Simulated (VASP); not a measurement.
# GaSi62 (a cell with a defect) in VASP: further runs, part 2 of 2

VASP 6.6.1. Earlier steps stand in the parts before.

## 3. Single point, PBE+D3(BJ), collinear spin

File INCAR:

```
PREC = Accurate
ENCUT = 520
EDIFF = 1E-7
ISMEAR = 0
SIGMA = 0.02
LREAL = Auto
LASPH = T
NELM = 150
ALGO = Normal
ISIF = 2
LWAVE = F
LCHARG = T
ISPIN = 2
MAGMOM = 0 0 0 0 0 0 0 0 0 0 0 0 0 0 0 0 0 0 0 0 0 0 0 0 0 0 0 0 0 0 0 0 0 0 0 0 0 0 0 0 0 0 0 0 0.14 0 0 0 0 0 0 0 0 0 0 0 0 0 0 0 0 0 0
LORBIT = 11
GGA = PE
IVDW = 12
LELF = T
LVHAR = T
NBANDS = 172
```

File KPOINTS:

```
Automatic mesh
0
Gamma
  1 1 1
```

File POSCAR:

```
GaSi62
1.0
   10.8600000000      0.0000000000      0.0000000000
    0.0000000000     10.8600000000      0.0000000000
    0.0000000000      0.0000000000     10.8600000000
Si Ga
62 1
Direct
    0.5005291897      0.0015758748      0.0018402394
    0.6260760589      0.1265023941      0.1258313076
    0.7497109576      0.2521565378     -0.0003721915
    0.8750537753      0.3754430939      0.1259816759
    0.7499239411      0.0018284530      0.2515046961
    0.8775161142      0.1240531308      0.3771537753
   -0.0002627993      0.0014699816      0.0008418969
    0.1259502762      0.1244998158      0.1268734807
    0.2493078269      0.2502589319      0.0012139042
    0.3751828729      0.3776313996      0.1249610497
    0.4977256906      0.5053030387     -0.0054372928
    0.6242713628      0.6259678637      0.1224166667
    0.7455467772      0.7523209945     -0.0047095764
    0.8735337017      0.8760691529      0.1251966851
    0.2511044199     -0.0006662063      0.2522705341
    0.3772921731      0.1205941989      0.3801412523
    0.4999545120      0.2492273481      0.2499897790
    0.6259941989      0.3731347145      0.3741573665
    0.7490564457      0.5007913444      0.2487348987
    0.8764802947      0.6243237569      0.3743283610
    0.4988267035     -0.0093111418      0.5070709024
    0.6243484346      0.1234796501      0.6258005525
    0.7508151013      0.2492983425      0.4994422652
    0.8738713628      0.3771456722      0.6266531308
    0.7510337937      0.0018382136      0.7506655617
    0.8757334254      0.1268168508      0.8760279926
   -0.0017337017      0.5003054328     -0.0004698895
    0.1238206262      0.6240490792      0.1263612339
    0.2484445672      0.7495064457      0.0027415285
    0.3755004604      0.8748904236      0.1261605893
    0.0003658379      0.2497163904      0.2504749540
    0.1265941989      0.3722967772      0.3774322284
    0.2483806630      0.5002000000      0.2519528545
    0.3774741252      0.6249693370      0.3769342541
    0.5008918048      0.7495248619      0.2498081031
    0.6259580110      0.8732644567      0.3763808471
    0.0026235727     -0.0013812155      0.5022441989
    0.1301419890      0.1203209945      0.6280470534
    0.2522223757      0.2475388582      0.5026145488
    0.3756343462      0.3749874770      0.6261558011
    0.5014831492      0.4975153775      0.4988028545
    0.6189031308      0.6315923573      0.6195007366
    0.7527032228      0.7490357274      0.4990408840
    0.8756083794      0.8748118785      0.6260731123
    0.2571019337     -0.0079741252      0.7511315838
    0.3755883057      0.1249114180      0.8767044199
    0.4999134438      0.2493418048      0.7503140884
    0.6237651013      0.3768766114      0.8741739411
    0.7445463168      0.5054909761      0.7482912523
    0.8731399632      0.6261624309      0.8743950276
    0.0006980663      0.7497352670      0.2504463168
    0.1300929098      0.8732365562      0.3804067219
    0.0012596685      0.4998558932      0.4989821363
    0.1270744936      0.6259640884      0.6266925414
    0.2590680479      0.7509281768      0.5075301105
    0.0005785451      0.2489478821      0.7491383978
    0.1233176796      0.3733769797      0.8763074586
    0.2479435543      0.4982905157      0.7512117864
    0.3688099448      0.6316478821      0.8696232965
    0.6189501842      0.8803220994      0.8697017495
    0.0004666667      0.7500803867      0.7507525783
    0.1248851750      0.8742999079      0.8775026703
    0.4765365562      0.7720964088      0.7263293738
```

Potentials or basis: VASP PAW PBE potentials, release 64 (Si, Ga_d).

Started as:

```
$ cat potpaw_PBE.64/Si/POTCAR potpaw_PBE.64/Ga_d/POTCAR > POTCAR
$ mpirun -np 1 vasp_gam > vasp.out
```

OUTCAR:

```text
PREC = Accurate
   ENCUT = 520
   EDIFF = 1E-7
   ISMEAR = 0
   LREAL = Auto
   LASPH = T
   NELM = 150
   ISIF = 2
   ISPIN = 2
   LORBIT = 11
   GGA = PE
   IVDW = 12
 IVDW          = 12

 ion  position               nearest neighbor table
   1  0.501  0.002  0.002-  60 2.33  46 2.34   2 2.35  30 2.36
   2  0.626  0.127  0.126-  17 2.34   5 2.35   1 2.35   3 2.35
   3  0.750  0.252  1.000-  26 2.35   4 2.35   2 2.35  48 2.36
   4  0.875  0.375  0.126-  19 2.35  27 2.35   3 2.35  31 2.35
   5  0.750  0.002  0.252-   2 2.35   6 2.35  14 2.36  36 2.37
   6  0.878  0.124  0.377-  23 2.35  31 2.35   5 2.35  37 2.36
[... 43 lines left out ...]
  50  0.873  0.626  0.874-  13 2.35  61 2.35  49 2.35  27 2.36
  51  0.001  0.750  0.250-  28 2.34  20 2.34  14 2.37  52 2.40
  52  0.130  0.873  0.380-  37 2.35  15 2.35  55 2.37  51 2.40
[... 642 lines left out ...]
      8.14417      0.01986      2.73134        -0.006304      0.006583     -0.001383
      9.52983      1.34722      4.09589        -0.002708      0.003771     -0.003106
[... 55 lines left out ...]
      1.35625      9.49490      9.52968         0.007505      0.005881     -0.011594
      5.17519      8.38497      7.88794         0.119787     -0.115885      0.069345
 -----------------------------------------------------------------------------------
    total drift:                                0.002883     -0.011106      0.019564

  FREE ENERGIE OF THE ION-ELECTRON SYSTEM (eV)
  ---------------------------------------------------
  free  energy   TOTEN  =      -349.9523734992 eV

  energy  without entropy=     -349.9517816296  energy(sigma->0) =     -349.95207756

 total charge

# of ion       s       p       d       tot
------------------------------------------
    1        0.740   0.964   0.000   1.704
    2        0.740   0.961   0.000   1.701
    3        0.740   0.955   0.000   1.695
    4        0.739   0.959   0.000   1.698
    5        0.743   0.949   0.000   1.692
    6        0.739   0.958   0.000   1.697
[... 55 lines left out ...]
   62        0.740   0.954   0.000   1.694
   63        0.906   0.722   9.952  11.580
--------------------------------------------------
tot         47.010  59.420   9.952 116.383

 magnetization (x)

# of ion       s       p       d       tot
------------------------------------------
    1        0.000   0.000   0.000   0.000
    2       -0.000   0.000   0.000   0.000
    3       -0.000   0.001   0.000   0.001
    4       -0.000  -0.001   0.000  -0.001
    5        0.001   0.008   0.000   0.009
    6       -0.000   0.001   0.000   0.001
[... 55 lines left out ...]
   62        0.001   0.014   0.000   0.015
   63       -0.002  -0.002   0.004   0.001
--------------------------------------------------
tot          0.074   0.289   0.004   0.367
```

stdout:

```text
POSCAR found type information on POSCAR SiGa
 POSCAR found :  2 types and      63 ions
 scaLAPACK will be used
 LDA part: xc-table for (Slater+PW92), standard interpolation
 POSCAR, INCAR and KPOINTS ok, starting setup
 FFT: planning ... GRIDC
 FFT: planning ... GRID_SOFT
 FFT: planning ... GRID
 WAVECAR not read
 entering main loop
```

Run time: 7 min. Hardware: 1 thread of AMD EPYC 9R45 (Zen 5), shared host; peak memory 1.4 GiB.

What came out:

```yaml
Free_energy: -349.9524 eV
Pressure: -0.6 GPa
Largest_force: 0.181 eV/Å
Net_moment: 1.00 μB per cell
Site_moments: Si +0.00, -0.00, +0.01, +0.06, +0.12 (each value once); Ga +0.00 μB
Valence_electrons_inside_the_program's_atomic_spheres: Si 1.70, 1.69, 1.68, 1.63, 1.71, 1.64 (each value once); Ga 11.58
Dispersion_energy_per_atom: -0.315 eV
```

Forces on the atoms (eV/Å):
```
Si  -0.006  0.001 -0.001
Si  -0.007  0.006 -0.005
Si  -0.003 -0.003 -0.004
Si  -0.002  0.003  0.001
Si  -0.006  0.007 -0.001
Si  -0.003  0.004 -0.003
Si   0.000 -0.003 -0.004
Si   0.000  0.002 -0.005
Si  -0.003 -0.004 -0.006
Si  -0.006  0.001  0.004
Si   0.000 -0.013  0.013
Si  -0.003  0.002  0.003
Si   0.007 -0.002  0.007
Si  -0.002  0.012  0.003
Si  -0.006  0.007 -0.001
Si  -0.004  0.007 -0.001
Si  -0.006 -0.004 -0.001
Si  -0.001 -0.003 -0.006
Si   0.000 -0.001  0.003
Si   0.007  0.002 -0.007
Si  -0.011 -0.008 -0.005
Si  -0.008 -0.003  0.002
Si  -0.005 -0.004 -0.001
Si  -0.009  0.009  0.002
Si  -0.002  0.002  0.001
Si   0.003  0.005 -0.004
Si   0.000  0.000 -0.002
Si  -0.003  0.008 -0.005
Si  -0.003  0.003  0.001
Si  -0.002  0.002  0.004
Si  -0.001  0.001 -0.002
Si  -0.003  0.006 -0.002
Si  -0.009  0.008  0.001
Si   0.003  0.006  0.004
Si   0.002 -0.001  0.000
Si   0.001  0.001  0.001
Si  -0.003  0.003  0.001
Si  -0.014  0.015 -0.002
Si  -0.003  0.001  0.001
Si  -0.003  0.004  0.002
Si   0.000 -0.008 -0.010
Si   0.015 -0.010 -0.024
Si   0.007 -0.002 -0.010
Si  -0.003  0.002  0.001
Si  -0.017  0.010 -0.016
Si  -0.003 -0.008 -0.013
Si  -0.003 -0.003 -0.001
Si  -0.002  0.002 -0.003
Si  -0.007  0.007 -0.003
Si  -0.001  0.003 -0.003
Si   0.003  0.002 -0.001
Si  -0.005  0.011 -0.003
Si   0.000  0.002  0.000
Si   0.004  0.009  0.004
Si   0.001  0.009 -0.007
Si  -0.010  0.011 -0.001
Si  -0.002  0.002 -0.005
Si  -0.005  0.000  0.001
Si  -0.008 -0.017  0.024
Si   0.022  0.011  0.026
Si  -0.001  0.002  0.002
Si   0.008  0.006 -0.012
Ga   0.120 -0.116  0.069
```

Caveat: the k points lie up to 0.58 Å⁻¹ apart.
